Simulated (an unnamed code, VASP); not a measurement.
# One calculation of Cl, two programs

File POSCAR:

```
Cl
1.0
    3.1450000000     -2.2500000000      0.0000000000
    3.1450000000      2.2500000000      0.0000000000
    0.0000000000      0.0000000000      8.2100000000
Cl
4
Direct
    0.3700000000      0.6300000000      0.4000000000
    0.1300000000      0.8700000000      0.9000000000
    0.6300000000      0.3700000000      0.6000000000
    0.8700000000      0.1300000000      0.1000000000
```

File INCAR.step1:

```
SYSTEM = Cl
PREC = Accurate
ENCUT = 520
EDIFF = 1E-5
ISMEAR = -1
SIGMA = 0.05
LREAL = .FALSE.
LASPH = .TRUE.
NELM = 80
ALGO = Normal
ISIF = 2
LWAVE = .TRUE.
LCHARG = .FALSE.
GGA = PE
NBANDS = 22
```

INCAR.step2

```
SYSTEM = Cl
PREC = Accurate
ENCUT = 520
EDIFF = 1E-7
ISMEAR = -1
SIGMA = 0.05
LREAL = .FALSE.
LASPH = .TRUE.
NELM = 80
ALGO = Normal
ISIF = 2
LWAVE = .FALSE.
LCHARG = .FALSE.
GGA = PE
LHFCALC = .TRUE.
AEXX = 0.1
HFSCREEN = 0.2078699
PRECFOCK = Normal
ISTART = 1
NBANDS = 22
```

KPOINTS

```
Automatic mesh
0
G
  4 4 2
  0 0 0
```

Contents of input.yaml:

```yaml
crystal:
  lattice:
    - [3.145, -2.25, 0.0]
    - [3.145, 2.25, 0.0]
    - [0.0, 0.0, 8.21]
  atoms:
    - { symbol: Cl, position: [0.37, 0.63, 0.4] }
    - { symbol: Cl, position: [0.13, 0.87, 0.9] }
    - { symbol: Cl, position: [0.63, 0.37, 0.6] }
    - { symbol: Cl, position: [0.87, 0.13, 0.1] }
hamiltonian:
  xc:
    exchange: pbe
    correlation: pbe
    exx: { coeff: 0.1, omega: 0.2078699 }
  pseudopotentials: { kind: paw }
kpoints:
  mp_grid: { grid: [4, 4, 2] }
scf:
  occupations: { method: fermi_dirac, width: 0.05 }
output:
  forces: true
  stress: true
  eigenvalues: true
```

Alike in both runs: task single point; functional PBE-based screened hybrid with a share of 0.1 of exact exchange and HFSCREEN = 0.2078699; k mesh 4 × 4 × 2; occupations fermi-dirac, width 0.05 eV; no spin polarisation.

```csv
,VASP,unnamed code
version,VASP 6.6.1,unnamed code
potentials or method,"VASP PAW PBE potentials, release 64 (Cl)",unnamed-code PAW
plane-wave cutoff (eV),520,420
valence electrons in the cell,28,28
```

The unnamed code gave:

* gap on the k mesh at the Fermi level (eV): 3.13
* least direct gap on the mesh (eV): 3.20
* pressure (GPa): 0.2
* traceless stress, the component that is largest in VASP (GPa): 0.95
* rms of the force components (eV/Å): 0.147

Task: Which values does VASP return?

Result: gap on the k mesh at the Fermi level (eV): 3.17; least direct gap on the mesh (eV): 3.24; pressure (GPa): -0.2; traceless stress, the component that is largest in VASP (GPa): 1.31; rms of the force components (eV/Å): 0.260.

VASP's potentials were made for PBE, not for PBE-based screened hybrid. Atom by atom the forces differ by 0.117 eV/Å (rms over components).

The k mesh is coarse, so the values compare programs but aren't converged.

Time and hardware:

|  | VASP | unnamed code |
| --- | --- | --- |
| wall time | not given | 14 s |
| run on | 1 core | 2 threads |
| processor | Intel Xeon 8259CL | Arm Neoverse V2 |
| launch command | `mpirun -np 1 vasp_std > vasp.out` | `dft run input.yaml --threads 2 --pin off --max-ram 5632MiB --backend cpu --events-out ev --progress --plain --runs-dir out` |

Each run was timed once on a host shared with other jobs, which can slow it. A run may also have computed things that aren't shown. The unnamed code was a development build. These times show the scale of the cost.
